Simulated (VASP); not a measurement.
A run of VASP 6.6.1 is set up as follows.

Contents of INCAR:

```
SYSTEM = SnSe
ALGO = Normal
EDIFF = 1E-7
ENCUT = 520
GGA = PE
ISIF = 2
ISMEAR = -1
LASPH = .TRUE.
LCHARG = .FALSE.
LREAL = .FALSE.
LWAVE = .FALSE.
NBANDS = 17
NELM = 100
PREC = Accurate
SIGMA = 0.02
```

Contents of KPOINTS:

```
k-points
0
G
  6 6 6
  0 0 0
```

POSCAR

```
SnSe
1.0
    0.0000000000      3.3548971724      3.3548971724
    3.3548971724      0.0000000000      3.3548971724
    3.3548971724      3.3548971724      0.0000000000
Sn Se
1 1
Direct
    0.0000000000      0.0000000000      0.0000000000
    0.2500000000      0.2500000000      0.2500000000
```

Potentials or basis: VASP PAW PBE potentials, release 64 (Sn_d, Se).

The run is started by

```bash
$ cat potpaw_PBE.64/Sn_d/POTCAR potpaw_PBE.64/Se/POTCAR > POTCAR
$ mpirun -np 1 vasp_std > vasp.out
```

Task: Estimate the pressure.

Result: 1.0 GPa.

Task: Predict the band gap on the k mesh.

Result: 0.12 eV (least direct gap 0.63 eV).

Caveat: the structure was generated, so it needn't be the stable form of SnSe; semilocal functionals underestimate gaps, and a narrow one can read as zero; spin-orbit coupling is left out, which moves the levels of the heavy elements. A k mesh can miss the band edges.

Timing: the PBE single point behind this (2 atoms in its input) took 11 s of wall time on one MPI rank of Intel Xeon 6975P-C (Granite Rapids). The host was shared, so the time is rough.
